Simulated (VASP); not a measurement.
BN, 4 atoms in the cell. The cell holds a slab with vacuum, 4 atoms: a = 2.509 Å, b = 2.509 Å, c = 17.500 Å, α = 90.00°, β = 90.00°, γ = 120.00°.  This cell differs from its parent crystal: layers slid over each other.

| Property | Result |
| --- | --- |
| Program | VASP 6.6.1 |
| Task | relaxation of the atoms |
| Functional | PBE |
| Dispersion | D3(BJ) |
| Potentials or basis | VASP PAW PBE potentials, release 64 (B, N) |
| Cutoff | 520 eV |
| k mesh | 12 × 12 × 1 |
| Occupations | gaussian, width 0.05 eV |
| Spin | no spin polarisation |
| Dipole correction | yes |
| Atoms held fixed (from 0) | [0] |
| Further INCAR settings | ALGO = Normal; EDIFF = 1e-07; NELMDL = -8; IBRION = 2; EDIFFG = -0.003; NSW = 40 |
| Atoms held along some axes (from 0) | atom 1 along a and b; atom 2 along a and b; atom 3 along a and b |

Potentials or basis: VASP PAW PBE potentials, release 64 (B, N).

Launch:

```console
$ cat potpaw_PBE.64/B/POTCAR potpaw_PBE.64/N/POTCAR > POTCAR
$ mpirun -np 1 vasp_std > vasp.out
```

Hardware: 1 thread of Intel Xeon 8259CL (shared host).

How long does it take, and how much memory?

Wall time 19 min on 1 thread of Intel Xeon 8259CL, on a shared host, peak memory 0.26 GiB. Counts: scf iterations 164, k points 43, ion steps 22.
